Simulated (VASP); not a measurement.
# K2CrBr4 (a cell with a defect) in VASP: single point with PBE

Aim: the single point of K2CrBr4 (a cell with a defect) with PBE.

Program: VASP 6.6.1. These are calculated values, not measurements. Logs are shortened: lines on timing, memory, paths and dates and some standing lists are left out, and cuts for length are marked.

### Step 1. The cell of the first run

The cell holds a defect, 7 atoms: a = 5.254 Å, b = 5.248 Å, c = 8.980 Å, α = 72.67°, β = 72.26°, γ = 89.83°.

### Step 2. Single point, PBE, collinear spin

INCAR

```
SYSTEM = K2CrBr4
  ALGO = Normal
  EDIFF = 1E-6
  ENCUT = 520
  GGA = PE
  ISIF = 2
  ISMEAR = 1
  ISPIN = 2
  ISYM = 0
  LASPH = .True.
  LCHARG = .False.
  LMAXMIX = 4
  LORBIT = 11
  LREAL = .False.
  LWAVE = .False.
  MAGMOM = 0 0 3.4 0 0 -0.5 -0.5
  NBANDS = 42
  NELECT = 56.0
  NELM = 150
  PREC = Accurate
  SIGMA = 0.0574
```

KPOINTS

```
Automatic mesh
0
Gamma
  4 4 3
  0.5 0.5 0.5
```

POSCAR

```
K2CrBr4
1.0
    0.0078100000      5.2533960000     -0.0327360000
    5.2477240000      0.0078100000     -0.0138590000
    2.6490170000      2.6808000000     -8.1507600000
K Cr Br
2 1 4
Direct
    0.3969880000      0.3506230000      0.2587450000
    0.0012550000      0.9953670000      0.9931900000
    0.6481590000      0.6620530000      0.7060320000
    0.6877190000      0.1595220000      0.6821860000
    0.1722450000      0.6508870000      0.6898200000
    0.3671090000      0.8559910000      0.2788280000
    0.8453520000      0.3643940000      0.2981160000
```

Potentials or basis: VASP PAW PBE potentials, release 64 (K_sv, Cr_pv, Br).

Started as:

```
cat potpaw_PBE.64/K_sv/POTCAR potpaw_PBE.64/Cr_pv/POTCAR potpaw_PBE.64/Br/POTCAR > POTCAR
mpirun -np 1 vasp_std > vasp.out
```

OUTCAR:

```text
SYSTEM = K2CrBr4
   EDIFF = 1E-6
   ENCUT = 520
   GGA = PE
   ISIF = 2
   ISMEAR = 1
   ISPIN = 2
   ISYM = 0
   LASPH = .True.
   LORBIT = 11
   LREAL = .False.
   NELECT = 56.0
   NELM = 150
   PREC = Accurate

 ion  position               nearest neighbor table
   1  0.397  0.351  0.259-   7 2.49   6 2.55   6 2.71   7 2.81
   2  0.001  0.995  0.993-
   3  0.648  0.662  0.706-   5 2.55   4 2.56   4 2.71   5 2.71
   4  0.688  0.160  0.682-   3 2.56   3 2.71
   5  0.172  0.651  0.690-   3 2.55   3 2.71
   6  0.367  0.856  0.279-   1 2.55   1 2.71
   7  0.845  0.364  0.298-   1 2.49   1 2.81

IMPORTANT INFORMATION: All symmetrisations will be switched off!
NOSYMM: (Re-)initialisation of all symmetry stuff for point group C_1.

----------------------------------------------------------------------------------------

                                     Primitive cell

  volume of cell :     224.0503

  direct lattice vectors                    reciprocal lattice vectors
     0.007810000  5.253396000 -0.032736000    -0.000118296  0.190743929  0.062697584
     5.247724000  0.007810000 -0.013859000     0.190722439  0.000102927  0.062019113
     2.649017000  2.680800000 -8.150760000    -0.000323816 -0.000766262 -0.123045212

  length of vectors
     5.253503800  5.247748112  8.979914715     0.200784081  0.200552810  0.123048024

  position of ions in fractional coordinates (direct lattice)
     0.396988000  0.350623000  0.258745000
     0.001255000  0.995367000  0.993190000
     0.648159000  0.662053000  0.706032000
     0.687719000  0.159522000  0.682186000
     0.172245000  0.650887000  0.689820000
     0.367109000  0.855991000  0.278828000
     0.845352000  0.364394000  0.298116000

  ion indices of the primitive-cell ions
   primitive index   ion index
                 1           1
                 2           2
                 3           3
                 4           4
                 5           5
                 6           6
                 7           7

----------------------------------------------------------------------------------------

 KPOINTS: Automatic mesh

Automatic generation of k-mesh.
 Grid dimensions read from file:
 generate k-points for:    4    4    3

 Generating k-lattice:

[... 90 lines left out ...]
   LRPA    =     F    only Hartree local field effects (RPA)
 spin polarized calculation
 Methfessel and Paxton  Order N= 1 SIGMA  =   0.06
  energy-cutoff  :      520.00
  volume of cell :      224.05
 maximum number of plane-waves:      6047
   NGX = 19   NGY = 19   NGZ = 33

 number of electron      56.0000002 magnetization       1.9992364

 Free energy of the ion-electron system (eV)
  ---------------------------------------------------
  ext. energy  EPLUGINS =         0.00000000
  ---------------------------------------------------
  free energy    TOTEN  =       -22.54933516 eV

  energy without entropy =      -22.54534107  energy(sigma->0) =      -22.54800379

 E-fermi :  -0.4166     XC(G=0):  -7.5789

 val. band max:       -0.4182655425   @ k =   0.1250   0.3750   0.1667
 cond. band min:      -0.4114418393   @ k =   0.1250   0.1250   0.5000
 fundamental gap:      0.0068237032
 Fermi energy:        -0.4165554433

 spin component 1

 k-point     1 :       0.1250    0.1250    0.1667
  band No.  band energies     occupation
      1     -44.5859      1.00000
      2     -44.5807      1.00000
      3     -44.4481      1.00000
      4     -28.2279      1.00000
      5     -27.6072      1.00000
      6     -14.5290      1.00000
[... 1021 lines left out ...]
     39       7.5021      0.00000
     40       7.8650      0.00000
 Fermi energy:        -0.4165554433

 spin component 2

 k-point     1 :       0.1250    0.1250    0.1667
  band No.  band energies     occupation
      1     -41.0820      1.00000
      2     -41.0650      1.00000
      3     -40.4812      1.00000
      4     -28.2288      1.00000
      5     -27.6700      1.00000
      6     -14.7573      1.00000
[... 1021 lines left out ...]
     39       7.8147      0.00000
     40       8.0085      0.00000
 [bands above 40 left out]

------------------------ aborting loop because EDIFF is reached ----------------------------------------

  FORCE on cell =-STRESS in cart. coord.  units (eV):
  Direction    XX          YY          ZZ          XY          YZ          ZX
  --------------------------------------------------------------------------------------
  -------------------------------------------------------------------------------------
  Total       -3.7638927     -3.2357355    -10.4323901      0.4883732     -0.8347440      0.1406985
  in kB      -26.9154948    -23.1386573    -74.6017401      3.4923438     -5.9692321      1.0061309
  external PRESSURE =     -41.5519640 kB  Pullay stress =       0.0000000 kB

 VOLUME and BASIS-vectors are now :
 -----------------------------------------------------------------------------
  energy-cutoff  :      520.00
  volume of cell :      224.05
      direct lattice vectors                 reciprocal lattice vectors
     0.007810000  5.253396000 -0.032736000    -0.000118296  0.190743929  0.062697584
     5.247724000  0.007810000 -0.013859000     0.190722439  0.000102927  0.062019113
     2.649017000  2.680800000 -8.150760000    -0.000323816 -0.000766262 -0.123045212

 POSITION                                       TOTAL-FORCE (eV/Angst)
 -----------------------------------------------------------------------------------
      2.52849      2.78192     -2.12682         0.932401     -2.290280      0.491457
      7.85440      2.67691     -8.10909         0.033079      0.100030     -0.028735
      5.34962      5.30294     -5.78509         0.080423     -0.105912      0.321339
      2.64962      5.44291     -5.58506        -0.040188      0.036802     -0.135826
      5.24437      2.75922     -5.63722        -0.067369      0.059816     -0.150467
      5.23349      2.68274     -2.29654        -1.239612     -0.153889     -0.099363
      2.70856      5.24300     -2.46260         0.301265      2.353433     -0.398404
 -----------------------------------------------------------------------------------
    total drift:                               -0.000146     -0.000377     -0.000283

  FREE ENERGIE OF THE ION-ELECTRON SYSTEM (eV)
  ---------------------------------------------------
  free  energy   TOTEN  =       -22.5493351591 eV

  energy  without entropy=      -22.5453410655  energy(sigma->0) =      -22.54800379

 total charge

# of ion       s       p       d       tot
------------------------------------------
    1        1.983   5.596   0.100   7.679
    2        1.950   5.562   0.010   7.521
    3        0.170   6.090   3.958  10.219
    4        1.611   3.123   0.013   4.747
    5        1.608   3.140   0.011   4.758
    6        1.629   3.131   0.009   4.769
    7        1.631   3.125   0.010   4.766
--------------------------------------------------
tot         10.582  29.767   4.111  44.459

 magnetization (x)

# of ion       s       p       d       tot
------------------------------------------
    1       -0.000  -0.040  -0.004  -0.045
    2        0.000  -0.001  -0.000  -0.001
    3        0.047   0.015   3.514   3.576
    4       -0.009  -0.232   0.005  -0.237
    5       -0.007  -0.184   0.005  -0.186
    6       -0.018  -0.467  -0.001  -0.485
    7       -0.019  -0.485  -0.001  -0.505
--------------------------------------------------
tot         -0.005  -1.394   3.517   2.118
```

OSZICAR:

```text
N       E                     dE             d eps       ncg     rms          rms(c)
DAV:   1     0.447985159276E+03    0.44799E+03   -0.25443E+04  4400   0.117E+03
DAV:   2     0.104530475787E+02   -0.43753E+03   -0.41879E+03  5024   0.305E+02
DAV:   3    -0.293720586545E+02   -0.39825E+02   -0.39496E+02  5758   0.839E+01
[... 17 lines left out ...]
DAV:  21    -0.225493029217E+02   -0.26162E-04   -0.20148E-04  4464   0.505E-02    0.101E-01
DAV:  22    -0.225493205386E+02   -0.17617E-04   -0.39357E-05  4840   0.257E-02    0.682E-02
DAV:  23    -0.225493261650E+02   -0.56264E-05   -0.51137E-05  4218   0.254E-02    0.445E-02
DAV:  24    -0.225493328165E+02   -0.66515E-05   -0.22038E-05  4656   0.134E-02    0.186E-02
DAV:  25    -0.225493347984E+02   -0.19819E-05   -0.37922E-06  3962   0.848E-03    0.104E-02
DAV:  26    -0.225493351591E+02   -0.36072E-06   -0.11895E-06  3524   0.527E-03
   1 F= -.22549335E+02 E0= -.22548004E+02  d E =-.399409E-02  mag=     1.9994
```

It took 15 min on 1 thread of Intel Xeon Platinum 8259CL at 2.50GHz (Skylake/Cascade Lake), shared host; peak memory 0.62 GiB.

Results:

```
Free energy                                           : -22.5493 eV
Largest force                                         : 2.521 eV/Å
Net moment                                            : 2.00 μB per cell
Site moments                                          : K -0.04, -0.00; Cr +3.58; Br -0.24, -0.19, -0.48, -0.51 μB
Valence electrons inside the program's atomic spheres : K 7.68, 7.52; Cr 10.22; Br 4.75, 4.76, 4.77
```

Forces on the atoms (eV/Å):
```
K    0.932 -2.290  0.491
K    0.033  0.100 -0.029
Cr   0.080 -0.106  0.321
Br  -0.040  0.037 -0.136
Br  -0.067  0.060 -0.150
Br  -1.240 -0.154 -0.099
Br   0.301  2.353 -0.398
```

Caveat: the cell carries a net charge on a neutralising background, which shifts energy and pressure; the cell is charged against a uniform background, so pressure and absolute levels hang on convention; semilocal functionals often make such compounds metallic where correlation or magnetic order opens a gap, which also shifts bond lengths.
